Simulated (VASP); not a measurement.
Write the native input for VASP 6.6.1 that does the following.

| Item | Value |
| --- | --- |
| Task | single point |
| Functional | PBE |
| Potentials or basis | VASP PAW PBE potentials, release 64 (Pr, O) |
| Cutoff | 520 eV |
| k mesh | 32 × 32 × 32 |
| Occupations | fermi-dirac, width 0.0612256 eV |
| Spin | no spin polarisation |
| Dipole correction | no |
| Further INCAR settings | ALGO = Normal; EDIFF = 1e-06; NBANDS = 23 |

The structure of Pr2O (antifluorite type) lies in POSCAR:

```
Pr2O
1.0
    0.0000000000      3.0073266698      3.0073266698
    3.0073266698      0.0000000000      3.0073266698
    3.0073266698      3.0073266698      0.0000000000
Pr O
2 1
Direct
    0.2500000000      0.2500000000      0.2500000000
    0.7500000000      0.7500000000      0.7500000000
    0.0000000000      0.0000000000      0.0000000000
```

These files were run (other wordings do the same):

INCAR

```
SYSTEM = Pr2O
ALGO     = Normal         ! electronic algorithm
EDIFF    = 1E-6           ! SCF threshold, eV
ENCUT    = 520            ! plane-wave cutoff, eV
GGA      = PE             ! functional
ISIF     = 2              ! what is computed and relaxed
ISMEAR   = -1             ! smearing method
LASPH    = .TRUE.         ! aspherical terms in the spheres
LCHARG   = .FALSE.        ! write CHGCAR
LREAL    = .FALSE.        ! projectors in reciprocal space
LWAVE    = .FALSE.        ! write WAVECAR
NBANDS   = 23             ! bands
NELM     = 60             ! most SCF steps
PREC     = Accurate       ! precision mode
SIGMA    = 0.06122561905347299 ! smearing width, eV
```

KPOINTS

```
k-points
0
G
  32 32 32
  0 0 0
```

Potentials or basis: VASP PAW PBE potentials, release 64 (Pr, O).

Command:

```console
$ cat potpaw_PBE.64/Pr/POTCAR potpaw_PBE.64/O/POTCAR > POTCAR
$ mpirun -np 1 vasp_std > vasp.out
```

It gave:

```json
{
 "Pressure": "-3.5 GPa",
 "Band gap on the k mesh": "zero (bands 16 and 17 overlap by 0.27 eV)"
}
```

Caveat: the cell stands under tension; spin-orbit coupling is left out, which moves the levels of the heavy elements; the run has no spin polarisation; semilocal functionals describe open f shells poorly, which spoils levels, moments and volumes.

It took 66 min on 1 thread of Oxide Virtual Turin-like Processor, with other jobs on the host, peak memory 1.1 GiB.
